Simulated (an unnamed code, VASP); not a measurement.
**Two plane-wave programs on ZnIF**

```
Zn F I
1.0
     3.61721    0.00000    0.00000
    -1.80860    3.13259    0.00000
     0.00000    0.00000   29.23908
Zn F I
1 1 1
Cartesian
  0.0000 2.0884 9.2894
  1.8086 1.0442 10.2795
  1.8086 1.0442 7.4311
```

Alike in both runs: task single point; functional r2SCAN; k mesh 12 × 12 × 1; no spin polarisation.

```csv
,VASP,unnamed code
version,VASP 6.6.1,unnamed code
potentials or method,"VASP PAW PBE potentials, release 64 (Zn, F, I)","plane waves, PAW"
plane-wave cutoff (eV),520,500
occupations,"gaussian, width 0.01 eV",fixed
valence electrons in the cell,26,36
```

The unnamed code gave:

| Property | Result |
| --- | --- |
| gap on the k mesh at the Fermi level (eV) | 0.60 |
| rms of the force components (eV/Å) | 0.000 |

Problem. Estimate VASP's values.

Solution. gap on the k mesh at the Fermi level (eV): 0.58; rms of the force components (eV/Å): 0.008.

VASP's potentials were made for PBE, not for r2SCAN. Atom by atom the forces differ by 0.008 eV/Å (rms over components). VASP's potentials hold 26 valence electrons a cell and the unnamed code's 36, so a difference there can come from the potentials and not from the codes.

Neither program's run includes spin-orbit coupling.

How long it took:

|  | VASP | unnamed code |
| --- | --- | --- |
| wall time | not given | 20 s |
| run on | 1 core | 2 threads |
| processor | AMD EPYC 9R45 (Zen 5) | Arm Neoverse V2 |
| launch command | `mpirun -np 1 vasp_std > vasp.out` | `dft run input.yaml --threads 2 --pin off --max-ram 2764MiB --backend cpu --events-out ev --progress --plain --runs-dir out` |

Each time is that of a single run on a host shared with other jobs, which can slow it. A time includes anything else that the run computed. The unnamed code was a development build.
